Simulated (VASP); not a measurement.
# SiC (F-43m) in VASP: single point with r2SCAN

Aim: the single point of SiC with r2SCAN.

All numbers are computed with VASP 6.6.1; they aren't measurements. Logs are shortened: lines on timing, memory, paths and dates and some standing lists are left out, and cuts for length are marked.

## Step 1: The cell of the first run

It takes space group F-43m (No. 216, cubic). Conventional cell: a = 4.356 Å, b = 4.356 Å, c = 4.356 Å, α = 90.00°, β = 90.00°, γ = 90.00°. Si (site symmetry -43m) has 4 C at 1.89 Å within 2.5 Å. C (site symmetry -43m) has 4 Si at 1.89 Å within 2.5 Å.

## Step 2: Single point, r2SCAN

Contents of POSCAR:

```
SiC
1.0
    0.0000000000      2.1780523476      2.1780523476
    2.1780523476      0.0000000000      2.1780523476
    2.1780523476      2.1780523476      0.0000000000
Si C
1 1
Direct
    0.0000000000      0.0000000000      0.0000000000
    0.2500000000      0.2500000000      0.2500000000
```

Contents of INCAR.step1:

```
SYSTEM = SiC
ALGO     = Normal         ! electronic algorithm
EDIFF    = 1E-5           ! SCF threshold, eV
ENCUT    = 660            ! plane-wave cutoff, eV
GGA      = PE             ! functional
GGA_COMPAT= .FALSE.      
ISMEAR   = 0              ! smearing method
LASPH    = .TRUE.         ! aspherical terms in the spheres
LCHARG   = .FALSE.        ! write CHGCAR
LREAL    = .FALSE.        ! projectors in reciprocal space
LWAVE    = .TRUE.         ! write WAVECAR
NBANDS   = 11             ! bands
NELM     = 120            ! most SCF steps
PREC     = Accurate       ! precision mode
SIGMA    = 0.01           ! smearing width, eV
```

Contents of INCAR.step2:

```
SYSTEM = SiC
ALGO     = Normal         ! electronic algorithm
EDIFF    = 1E-6           ! SCF threshold, eV
ENCUT    = 660            ! plane-wave cutoff, eV
GGA_COMPAT= .FALSE.      
ISIF     = 2              ! what is computed and relaxed
ISMEAR   = 0              ! smearing method
ISTART   = 1            
LASPH    = .TRUE.         ! aspherical terms in the spheres
LCHARG   = .FALSE.        ! write CHGCAR
LMIXTAU  = .TRUE.       
LREAL    = .FALSE.        ! projectors in reciprocal space
LWAVE    = .FALSE.        ! write WAVECAR
METAGGA  = R2SCAN         ! meta-GGA
NBANDS   = 11             ! bands
NELM     = 120            ! most SCF steps
PREC     = Accurate       ! precision mode
SIGMA    = 0.01           ! smearing width, eV
```

Contents of KPOINTS:

```
k-points
0
G
  6 6 6
  0 0 0
```

Potentials or basis: VASP PAW PBE potentials, release 64 (Si, C).

On the command line:

```sh
> cat potpaw_PBE.64/Si/POTCAR potpaw_PBE.64/C/POTCAR > POTCAR
> cp INCAR.step1 INCAR
> mpirun -np 1 vasp_std > vasp.out
> cp INCAR.step2 INCAR
> mpirun -np 1 vasp_std > vasp.out
```

OUTCAR:

```text
SYSTEM = SiC
   EDIFF = 1E-6
   ENCUT = 660
   ISIF = 2
   ISMEAR = 0
   ISTART = 1
   LASPH = .TRUE.
   LREAL = .FALSE.
   METAGGA = R2SCAN
   NELM = 120
   PREC = Accurate

 ion  position               nearest neighbor table
   1  0.000  0.000  0.000-   2 1.89   2 1.89   2 1.89   2 1.89
   2  0.250  0.250  0.250-   1 1.89   1 1.89   1 1.89   1 1.89

  LATTYP: Found a face centered cubic cell.
 ALAT       =     4.3561046952

  Lattice vectors:

 A1 = (   0.0000000000,   2.1780523476,   2.1780523476)
 A2 = (   2.1780523476,   0.0000000000,   2.1780523476)
 A3 = (   2.1780523476,   2.1780523476,   0.0000000000)

Analysis of symmetry for initial positions (statically):
=====================================================================
 Subroutine PRICEL returns:
 Original cell was already a primitive cell.

 Routine SETGRP: Setting up the symmetry group for a
 face centered cubic supercell.

 Subroutine GETGRP returns: Found 24 space group operations
 (whereof 24 operations were pure point group operations)
 out of a pool of 48 trial point group operations.

The static configuration has the point symmetry T_d .

Analysis of symmetry for dynamics (positions and initial velocities):
=====================================================================
 Subroutine PRICEL returns:
 Original cell was already a primitive cell.

 Routine SETGRP: Setting up the symmetry group for a
 face centered cubic supercell.

 Subroutine GETGRP returns: Found 24 space group operations
 (whereof 24 operations were pure point group operations)
 out of a pool of 48 trial point group operations.

The dynamic configuration has the point symmetry T_d .

 Subroutine INISYM returns: Found 24 space group operations
 (whereof 24 operations are pure point group operations),
 and found     1 'primitive' translations

----------------------------------------------------------------------------------------

                                     Primitive cell

  volume of cell :      20.6650

  direct lattice vectors                    reciprocal lattice vectors
     0.000000000  2.178052348  2.178052348    -0.229562894  0.229562894  0.229562894
     2.178052348  0.000000000  2.178052348     0.229562894 -0.229562894  0.229562894
     2.178052348  2.178052348  0.000000000     0.229562894  0.229562894 -0.229562894

  length of vectors
     3.080231170  3.080231170  3.080231170     0.397614596  0.397614596  0.397614596

  position of ions in fractional coordinates (direct lattice)
     0.000000000  0.000000000  0.000000000
     0.250000000  0.250000000  0.250000000

  ion indices of the primitive-cell ions
   primitive index   ion index
                 1           1
                 2           2

----------------------------------------------------------------------------------------

 KPOINTS: k-points

Automatic generation of k-mesh.
 Grid dimensions read from file:
 generate k-points for:    6    6    6

 Generating k-lattice:

  Cartesian coordinates                     Fractional coordinates (reciprocal lattice)
    -0.038260482  0.038260482  0.038260482     0.166666667  0.000000000  0.000000000
     0.038260482 -0.038260482  0.038260482     0.000000000  0.166666667  0.000000000
     0.038260482  0.038260482 -0.038260482     0.000000000  0.000000000  0.166666667

  Length of vectors
     0.066269099  0.066269099  0.066269099

  Shift w.r.t. Gamma in fractional coordinates (k-lattice)
     0.000000000  0.000000000  0.000000000

 Subroutine IBZKPT returns following result:
 ===========================================

 Found     16 irreducible k-points:

 Following reciprocal coordinates:
            Coordinates               Weight
  0.000000  0.000000  0.000000      1.000000
  0.166667  0.000000  0.000000      8.000000
  0.333333  0.000000  0.000000      8.000000
  0.500000  0.000000  0.000000      4.000000
  0.166667  0.166667  0.000000      6.000000
  0.333333  0.166667  0.000000     24.000000
[... 8 lines left out ...]
 -0.333333  0.333333  0.166667     24.000000
 -0.333333  0.500000  0.166667     12.000000
   k-points           NKPTS =     16   k-points in BZ     NKDIM =     16   number of bands    NBANDS=     11
   number of dos      NEDOS =    301   number of ions     NIONS =      2
   total plane-waves  NPLWV =  21952
   dimension x,y,z NGX =    28 NGY =   28 NGZ =   28
   dimension x,y,z NGXF=    56 NGYF=   56 NGZF=   56
   ions per type =               1   1
   NGX,Y,Z   is equivalent  to a cutoff of  15.11, 15.11, 15.11 a.u.
   NGXF,Y,Z  is equivalent  to a cutoff of  30.22, 30.22, 30.22 a.u.
 SYSTEM =  SiC
   PREC   = accura    normal or accurate (medium, high low for compatibility)
   ISTART =      1    job   : 0-new  1-cont  2-samecut
   ICHARG =      0    charge: 1-file 2-atom 10-const
   ISPIN  =      1    spin polarized calculation?
   LNONCOLLINEAR =      F non collinear calculations
   LSORBIT =      F    spin-orbit coupling
   LASPH  =      T    aspherical Exc in radial PAW
   ENCUT  =  660.0 eV  48.51 Ry    6.96 a.u.   6.45  6.45  6.45*2*pi/ulx,y,z
   NELM   =    120;   NELMIN=  2; NELMDL=  0     # of ELM steps
   EDIFF  = 0.1E-05   stopping-criterion for ELM
   LREAL  =      F    real-space projection
   EDIFFG = 0.1E-04   stopping-criterion for IOM
   NSW    =      0    number of steps for IOM
   IBRION =     -1    ionic relax: 0-MD 1-quasi-New 2-CG
   NFREE  =      0    steps in history (QN), initial steepest desc. (CG)
   ISIF   =      2    stress and relaxation
   ISYM   =      2    0-nonsym 1-usesym 2-fastsym
   POTIM  = 0.5000    time-step for ionic-motion
   TEBEG  =    0.0;   TEEND  =   0.0 temperature during run
   PSTRESS=    0.0 pullay stress
   NELECT =       8.0000    total number of electrons
   NUPDOWN=      -1.0000    fix difference up-down
   EMIN   =  10.00;   EMAX   =-10.00  energy-range for DOS
   EFERMI =   0.00;   METHOD = LEGACY
   ISMEAR =     0;   SIGMA  =   0.01  broadening in eV -4-tet -1-fermi 0-gaus
   EFERMI_NEDOS =   21; number of points for ismear=-14 and -15
   IALGO  =     38    algorithm
   IMIX   =      4    mixing-type and parameters
     AMIX     =   0.40;   BMIX     =  1.00
     AMIX_MAG =   1.60;   BMIX_MAG =  1.00
  volume/ion in A,a.u.               =      10.33        69.73
  Fermi-wavevector in a.u.,A,eV,Ry     =   1.193145  2.254717 19.369182  1.423595
  Thomas-Fermi vector in A             =   2.329166
   LORBIT       =      0    0 simple, 1 ext, 2 COOP (PROOUT), +10 PAW based schemes
   METAGGA = R2SCAN    functional components
   LHFCALC =     F    Hartree Fock is set to
   AEXX    =    0.0000 exact exchange contribution
   IVDW    =     0    specifies the selected vdW correction
   LEPSILON=     F    determine dielectric tensor
   LRPA    =     F    only Hartree local field effects (RPA)
 non-spin polarized calculation
 Gauss-broadening in eV      SIGMA  =   0.01
  energy-cutoff  :      660.00
  volume of cell :       20.66
 maximum number of plane-waves:       821
 NGX is ok and might be reduce to    28
   NGX = 13   NGY = 13   NGZ = 13

 number of electron       8.0000000 magnetization

 Free energy of the ion-electron system (eV)
  ---------------------------------------------------
  ext. energy  EPLUGINS =         0.00000000
  ---------------------------------------------------
  free energy    TOTEN  =       -19.32192768 eV

  energy without entropy =      -19.32192768  energy(sigma->0) =      -19.32192768

 E-fermi :   8.1193     XC(G=0): -11.9378

 val. band max:        8.0010453916   @ k =   0.0000   0.0000   0.0000
 cond. band min:       9.7224288940   @ k =   0.5000   0.5000   0.0000
 fundamental gap:      1.7213835024
 Fermi energy:         8.1193105156

 k-point     1 :       0.0000    0.0000    0.0000
  band No.  band energies     occupation
      1      -8.1895      2.00000
      2       8.0010      2.00000
      3       8.0010      2.00000
      4       8.0010      2.00000
      5      14.8516      0.00000
      6      15.8573      0.00000
      7      15.8573      0.00000
      8      15.8573      0.00000
      9      23.2144      0.00000
     10      23.2144      0.00000
     11      25.7804      0.00000

 k-point     2 :       0.1667    0.0000    0.0000
  band No.  band energies     occupation
      1      -7.6306      2.00000
      2       5.5315      2.00000
      3       7.6556      2.00000
      4       7.6556      2.00000
      5      14.9312      0.00000
      6      16.4084      0.00000
      7      16.4084      0.00000
      8      17.0773      0.00000
      9      21.6844      0.00000
     10      21.6844      0.00000
     11      24.7331      0.00000

 k-point     3 :       0.3333    0.0000    0.0000
  band No.  band energies     occupation
      1      -6.0588      2.00000
      2       1.5741      2.00000
      3       7.1144      2.00000
      4       7.1144      2.00000
      5      14.2624      0.00000
      6      16.2005      0.00000
      7      16.2005      0.00000
      8      18.8078      0.00000
      9      23.1273      0.00000
     10      23.1273      0.00000
     11      24.3538      0.00000

 k-point     4 :       0.5000    0.0000    0.0000
  band No.  band energies     occupation
      1      -4.5592      2.00000
      2      -0.8263      2.00000
      3       6.8939      2.00000
      4       6.8939      2.00000
      5      14.0043      0.00000
      6      15.7549      0.00000
      7      15.7549      0.00000
      8      18.9600      0.00000
      9      25.4269      0.00000
     10      26.3774      0.00000
     11      26.3774      0.00000
[... 127 lines left out ...]
 k-point    14 :       0.5000    0.3333    0.1667
  band No.  band energies     occupation
      1      -4.7449      2.00000
      2       1.7862      2.00000
      3       3.7566      2.00000
      4       5.4937      2.00000
      5      13.4063      0.00000
      6      16.3858      0.00000
      7      17.2434      0.00000
      8      20.5620      0.00000
      9      22.2991      0.00000
     10      25.8528      0.00000
     11      29.8132      0.00000

 k-point    15 :      -0.3333    0.3333    0.1667
  band No.  band energies     occupation
      1      -3.4623      2.00000
      2       0.3824      2.00000
      3       3.1138      2.00000
      4       4.7728      2.00000
      5      13.6438      0.00000
      6      16.5162      0.00000
      7      19.1385      0.00000
      8      20.0963      0.00000
      9      21.8566      0.00000
     10      25.5465      0.00000
     11      30.4881      0.00000

 k-point    16 :      -0.3333    0.5000    0.1667
  band No.  band energies     occupation
      1      -2.9344      2.00000
      2       0.4791      2.00000
      3       3.3183      2.00000
      4       3.4883      2.00000
      5      12.4442      0.00000
      6      15.6999      0.00000
      7      19.6402      0.00000
      8      21.1314      0.00000
      9      23.3030      0.00000
     10      26.8637      0.00000
     11      30.3679      0.00000

------------------------ aborting loop because EDIFF is reached ----------------------------------------

  FORCE on cell =-STRESS in cart. coord.  units (eV):
  Direction    XX          YY          ZZ          XY          YZ          ZX
  --------------------------------------------------------------------------------------
  -------------------------------------------------------------------------------------
  Total       -0.0423667     -0.0423667     -0.0423667     -0.0000000      0.0000000     -0.0000000
  in kB       -3.2847323     -3.2847323     -3.2847323     -0.0000000      0.0000000     -0.0000000
  external PRESSURE =      -3.2847323 kB  Pullay stress =       0.0000000 kB

 VOLUME and BASIS-vectors are now :
 -----------------------------------------------------------------------------
  energy-cutoff  :      660.00
  volume of cell :       20.66
      direct lattice vectors                 reciprocal lattice vectors
     0.000000000  2.178052348  2.178052348    -0.229562894  0.229562894  0.229562894
     2.178052348  0.000000000  2.178052348     0.229562894 -0.229562894  0.229562894
     2.178052348  2.178052348  0.000000000     0.229562894  0.229562894 -0.229562894

 POSITION                                       TOTAL-FORCE (eV/Angst)
 -----------------------------------------------------------------------------------
      0.00000      0.00000      0.00000         0.000000     -0.000000     -0.000000
      1.08903      1.08903      1.08903        -0.000000      0.000000      0.000000
 -----------------------------------------------------------------------------------
    total drift:                               -0.000000     -0.000000     -0.000000

  FREE ENERGIE OF THE ION-ELECTRON SYSTEM (eV)
  ---------------------------------------------------
  free  energy   TOTEN  =       -19.3219276772 eV

  energy  without entropy=      -19.3219276772  energy(sigma->0) =      -19.32192768
```

It took 26 s on 1 thread of Intel Xeon Platinum 8259CL at 2.50GHz (Skylake/Cascade Lake), shared host; peak memory 0.15 GiB.

What came out:

* Free energy: -19.3219 eV
* Pressure: -0.3 GPa
* Band gap on the k mesh: 1.72 eV, indirect (least direct gap 5.06 eV)

Levels at points of the mesh, in eV from the valence-band top:
| k point | band 2 | band 3 | band 4 | band 5 | band 6 | band 7 |
| --- | --- | --- | --- | --- | --- | --- |
| (0.00, 0.00, 0.00) | 0.00 | 0.00 | 0.00 | 6.85 | 7.86 | 7.86 |
| (0.50, 0.00, 0.00) | -8.83 | -1.11 | -1.11 | 6.00 | 7.75 | 7.75 |
| (0.50, 0.50, 0.00) | -8.06 | -3.34 | -3.34 | 1.72 | 4.82 | 15.14 |

Caveat: the PAW data sets were made with another functional, which shifts forces and pressure a little.
